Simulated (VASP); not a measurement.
Input of a VASP 6.6.1 run:

File INCAR:

```
PREC = Accurate ; ENCUT = 500
EDIFF = 1E-6 ; ISMEAR = 0
SIGMA = 0.3 ; LREAL = F
LASPH = T ; NELM = 120
ALGO = Normal ; ISIF = 2
LWAVE = F ; LCHARG = F
GGA = PE ; NBANDS = 35
GGA_COMPAT = F
```

Contents of KPOINTS:

```
regular mesh
0
Gamma
  8 8 2
```

File POSCAR:

```
Te2Mo
1.0
    3.5182000000      0.0000000000      0.0000000000
   -1.7591000000      3.0468510000      0.0000000000
    0.0000000000      0.0000000000     13.9736000000
Te Mo
4 2
Direct
    0.3333333333      0.6666666667      0.6210000000
    0.6666666667      0.3333333333      0.1210000000
    0.3333333333      0.6666666667      0.8790000000
    0.6666666667      0.3333333333      0.3790000000
    0.3333333333      0.6666666667      0.2500000000
    0.6666666667      0.3333333333      0.7500000000
```

Potentials or basis: VASP PAW PBE potentials, release 64 (Te, Mo_sv).

Launch:

```console
$ cat potpaw_PBE.64/Te/POTCAR potpaw_PBE.64/Mo_sv/POTCAR > POTCAR
$ mpirun -np 1 vasp_std > vasp.out
```

Q: Predict the largest force.

A: 0.190 eV/Å.

Q: Predict the band gap on the k mesh.

A: 0.80 eV (least direct gap 1.21 eV).

Q: Predict the pressure.

A: 2.9 GPa.

Stress tensor (GPa, compression positive):
```
2.70 0.00 0.00
0.00 2.70 0.00
0.00 0.00 3.44
```

Caveat: so wide a smearing shifts energies and pressures; spin-orbit coupling is left out, which moves the levels of the heavy elements; this functional lacks dispersion, which binds layers or chains, so the pressure and a relaxed spacing across them are unreliable. A k mesh can miss the band edges.

Run time: the PBE single point behind this (6 atoms in its input) needed 2.2 min on one MPI rank of Intel Xeon 8481C. The host was shared, so the time is rough.
